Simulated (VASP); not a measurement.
# AlN: single point with r2SCAN

System: AlN, a slab with vacuum.

```xyz
2
Lattice="3.0100 0.0000 0.0000 -1.5050 2.6067 0.0000 0.0000 0.0000 28.0000" Properties=species:S:1:pos:R:3 pbc="T T T"
Al    0.0000    1.7378   14.3570
N     1.5050    0.8689   13.6430
```

- Program: VASP 6.6.1
- Task: single point
- Functional: r2SCAN
- Potentials or basis: VASP PAW PBE potentials, release 64 (Al, N)
- Cutoff: 580 eV
- k mesh: 9 × 9 × 1
- Occupations: gaussian, width 0.02 eV
- Spin: no spin polarisation
- Dipole correction: yes
- Further INCAR settings: ALGO = Normal; EDIFF = 1e-06; NBANDS = 11

```
Largest force          : 4.629 eV/Å
Band gap on the k mesh : 0.85 eV
```

Forces in eV/Å, atoms in the order of the input:
```
Al   0.000  0.000 -4.629
N    0.000  0.000  4.629
```

Levels at points of the mesh, in eV from the valence-band top:
| k point | band 1 | band 2 | band 3 | band 4 | band 5 | band 6 | band 7 | band 8 | band 9 |
| --- | --- | --- | --- | --- | --- | --- | --- | --- | --- |
| (0.00, 0.00, 0.00) | -14.84 | -4.12 | 0.00 | 0.00 | 0.85 | 3.45 | 4.00 | 4.97 | 6.27 |

Wall time 6.6 min on 1 thread of Intel(R) Xeon(R) Processor (Emerald Rapids), on a shared host, peak memory 0.4 GiB.

Caveat: the PAW data sets were made with another functional, which shifts forces and pressure a little.
